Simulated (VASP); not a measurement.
## Si4Cl: relaxation of cell and atoms with PBE

Crystal: Si4Cl.

```xyz
5
Lattice="4.3719 0.0000 0.0000 0.0000 4.3719 0.0000 0.0000 0.0000 4.3719" Properties=species:S:1:pos:R:3 pbc="T T T"
Si    2.1860    2.1860    2.1860
Si    0.0000    2.1860    2.1860
Si    2.1860    0.0000    2.1860
Si    2.1860    2.1860    0.0000
Cl    0.0000    0.0000    0.0000
```

The cell was generated, and may not be a known phase.

```
Program                : VASP 6.6.1
Task                   : relaxation of cell and atoms
Functional             : PBE
Potentials or basis    : VASP PAW PBE potentials, release 64 (Si, Cl)
Cutoff                 : 500 eV
k mesh                 : 4 × 4 × 4
Occupations            : gaussian, width 0.2 eV
Spin                   : no spin polarisation
Dipole correction      : no
Further INCAR settings : ALGO = Normal; EDIFF = 1e-07; IBRION = 2; EDIFFG = -0.08; NSW = 36; ISIF = 3
```

```
Relaxed volume                        : 20.98 Å³/atom
Relaxed cell                          : a = 4.716 Å, b = 4.716 Å, c = 4.716 Å, α = 90.00°, β = 90.00°, γ = 90.00°
Space group after relaxing (to 0.1 Å) : Pm-3m (No. 221)
Energy gained by relaxing             : 222.1 meV/atom
Ionic steps                           : 3
Pressure after relaxing               : 0.1 GPa
Band gap on the k mesh                : zero (an odd number of electrons rules out a gap without spin polarisation)
```

Step by step:
```tsv
step	energy change (eV)	largest force (eV/Å)	pressure (GPa)	volume (Å³)
1	0.0000	0.0000	20.72	83.56
2	-1.0463	0.0000	-2.57	112.53
3	-1.1103	0.0000	0.14	104.90
```

Final structure:
```
Si Cl
1.0
     4.71621    0.00000    0.00000
     0.00000    4.71621    0.00000
     0.00000    0.00000    4.71621
Si Cl
4 1
Direct
  0.50000 0.50000 0.50000
  0.00000 0.50000 0.50000
  0.50000 0.00000 0.50000
  0.50000 0.50000 0.00000
  0.00000 0.00000 0.00000
```

Levels at points of the mesh, in eV from the Fermi level:
| k point | band 7 | band 8 | band 9 | band 10 | band 11 | band 12 | band 13 | band 14 | band 15 |
| --- | --- | --- | --- | --- | --- | --- | --- | --- | --- |
| (0.00, 0.00, 0.00) | -5.35 | -2.78 | -2.78 | -2.78 | -1.81 | 1.69 | 1.69 | 1.69 | 3.06 |
| (0.50, 0.00, 0.00) | -4.40 | -3.56 | -3.56 | -1.68 | 0.11 | 0.53 | 0.53 | 0.92 | 1.84 |
| (0.50, 0.50, 0.00) | -3.20 | -3.18 | -3.18 | -2.55 | -0.43 | -0.43 | 1.33 | 1.49 | 1.49 |
| (0.50, 0.50, 0.50) | -4.78 | -4.78 | -0.09 | -0.09 | -0.09 | 1.46 | 1.46 | 3.40 | 3.40 |

Wall time 26 s on 1 thread of Intel Xeon 8481C, with other jobs on the host, peak memory 0.17 GiB.

Caveat: the volume moved by over 15 % at a fixed basis, so the end points are rough; an odd number of electrons without spin polarisation forces a metal; a magnetic or distorted state may lie lower.
